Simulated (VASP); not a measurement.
## InP (gw): single point with PBEsol

Crystal: InP (gw).

```
CELL_PARAMETERS angstrom
-0.02479 2.94405 2.96883
2.94405 -0.02479 2.96883
2.91926 2.91926 0.00000
ATOMIC_POSITIONS crystal
In 0.99864 0.99864 0.00136
P 0.25136 0.25136 0.24864
```

```json
{
  "Program": "VASP 6.6.1",
  "Task": "single point",
  "Functional": "PBEsol",
  "Potentials or basis": "VASP PAW PBE potentials, release 64 (In_d, P)",
  "Cutoff": "500 eV",
  "k mesh": "4 × 4 × 4",
  "Occupations": "gaussian, width 0.01 eV",
  "Spin": "no spin polarisation",
  "Dipole correction": "no",
  "Further INCAR settings": "ALGO = Normal; EDIFF = 1e-06; NBANDS = 16"
}
```

| Item | Value |
| --- | --- |
| Pressure | -0.7 GPa |
| Largest force | 0.004 eV/Å |
| Band gap on the k mesh | 0.41 eV, direct |

Forces in eV/Å, atoms in the order of the input:
```
In   0.000  0.000  0.004
P    0.000  0.000 -0.004
```

Stress tensor (GPa, compression positive):
```
-0.58  0.71  0.00
 0.71 -0.58  0.00
 0.00  0.00 -0.96
```

Levels at points of the mesh, in eV from the valence-band top:
```
           k point  band 5  band 6  band 7  band 8  band 9  band 10  band 11  band 12  band 13  band 14
(0.00, 0.00, 0.00)  -14.08  -11.47   -0.11   -0.10    0.00     0.41     3.82     3.93     4.00     8.16
(0.50, 0.00, 0.00)  -14.07   -9.82   -5.80   -1.05   -0.94     1.32     4.63     4.72     6.82     9.12
(0.50, 0.50, 0.00)  -14.05   -9.16   -5.85   -2.41   -2.24     1.57     2.16     8.83     9.28     9.31
(0.00, 0.00, 0.50)  -14.07   -9.76   -5.76   -1.06   -1.06     1.19     4.58     4.61     6.80     9.14
(0.50, 0.00, 0.50)  -14.05   -9.14   -5.80   -2.38   -2.37     1.55     2.05     8.86     9.25     9.36
```

It took 15 s on 1 thread of Intel Xeon 6975P-C (shared host), peak memory 0.17 GiB.

Caveat: the k points lie up to 0.46 Å⁻¹ apart; the PAW data sets were made with another functional, which shifts forces and pressure a little; spin-orbit coupling is left out, which moves the levels of the heavy elements. Expect the measured gap to be larger: semilocal functionals such as PBEsol lack the derivative discontinuity.
